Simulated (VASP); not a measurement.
Nb3C2: single point with PBE

Crystal: Nb3C2.

```
Nb C
1.0
     4.43637    0.00000   -0.01519
     0.00000    4.47612    0.00000
    -2.20105    0.00000    6.62084
Nb C
6 4
Direct
  0.83787 0.50000 0.67591
  0.50000 0.50000 0.00000
  0.33148 0.00000 0.66291
  0.16213 0.50000 0.32409
  0.00000 0.00000 0.00000
  0.66852 0.00000 0.33709
  0.83312 0.00000 0.66613
  0.50000 0.00000 0.00000
  0.00000 0.50000 0.00000
  0.16688 0.00000 0.33387
```

```
Program                : VASP 6.6.1
Task                   : single point
Functional             : PBE
Potentials or basis    : VASP PAW PBE potentials, release 64 (Nb_sv, C)
Cutoff                 : 520 eV
k mesh                 : 4 × 4 × 4
Occupations            : gaussian, width 0.1 eV
Spin                   : no spin polarisation
Dipole correction      : no
Further INCAR settings : ALGO = Normal; EDIFF = 1e-06; NBANDS = 58
```

| Item | Value |
| --- | --- |
| Pressure | -0.5 GPa |
| Largest force | 0.023 eV/Å |
| Band gap on the k mesh | zero (bands 47 and 48 overlap by 0.81 eV) |

Forces in eV/Å, atoms in the order of the input:
```
Nb   0.006  0.000  0.010
Nb   0.000  0.000  0.000
Nb  -0.003  0.000 -0.023
Nb  -0.006  0.000 -0.010
Nb   0.000  0.000  0.000
Nb   0.003  0.000  0.023
C   -0.002  0.000 -0.019
C    0.000  0.000  0.000
C    0.000  0.000  0.000
C    0.002  0.000  0.019
```

Stress tensor (GPa, compression positive):
```
-0.42  0.00  0.08
 0.00 -0.57  0.00
 0.08  0.00 -0.57
```

Levels at points of the mesh, in eV from the Fermi level:
| k point | band 43 | band 44 | band 45 | band 46 | band 47 | band 48 | band 49 | band 50 | band 51 | band 52 |
| --- | --- | --- | --- | --- | --- | --- | --- | --- | --- | --- |
| (0.00, 0.00, 0.00) | -1.20 | -0.72 | -0.61 | -0.40 | -0.40 | -0.37 | -0.21 | 0.99 | 1.02 | 1.13 |
| (0.50, 0.00, 0.00) | -1.81 | -1.77 | -0.30 | -0.20 | 0.16 | 0.19 | 0.40 | 1.22 | 1.55 | 1.61 |
| (0.00, 0.50, 0.00) | -1.49 | -1.40 | -1.40 | -0.70 | -0.08 | 0.06 | 0.69 | 1.00 | 1.58 | 1.72 |
| (0.50, 0.50, 0.00) | -1.00 | -0.91 | -0.60 | -0.60 | -0.29 | 0.15 | 1.71 | 1.85 | 1.87 | 2.02 |
| (0.00, 0.00, 0.50) | -1.54 | -1.52 | -1.24 | -0.90 | -0.72 | 0.14 | 0.75 | 1.13 | 1.52 | 1.61 |
| (0.50, 0.00, 0.50) | -1.80 | -1.77 | -0.31 | -0.20 | 0.15 | 0.19 | 0.40 | 1.22 | 1.54 | 1.60 |
| (0.00, 0.50, 0.50) | -1.70 | -1.51 | -0.97 | -0.33 | 0.37 | 0.61 | 0.63 | 0.93 | 1.18 | 1.19 |
| (0.50, 0.50, 0.50) | -1.01 | -0.91 | -0.61 | -0.60 | -0.29 | 0.15 | 1.70 | 1.85 | 1.87 | 2.01 |

Wall time 2.6 min on 1 thread of Intel(R) Xeon(R) 6975P-C (Granite Rapids), on a shared host, peak memory 0.32 GiB.

Caveat: the k points lie up to 0.37 Å⁻¹ apart, too coarse for converged energies and pressures of a metal.
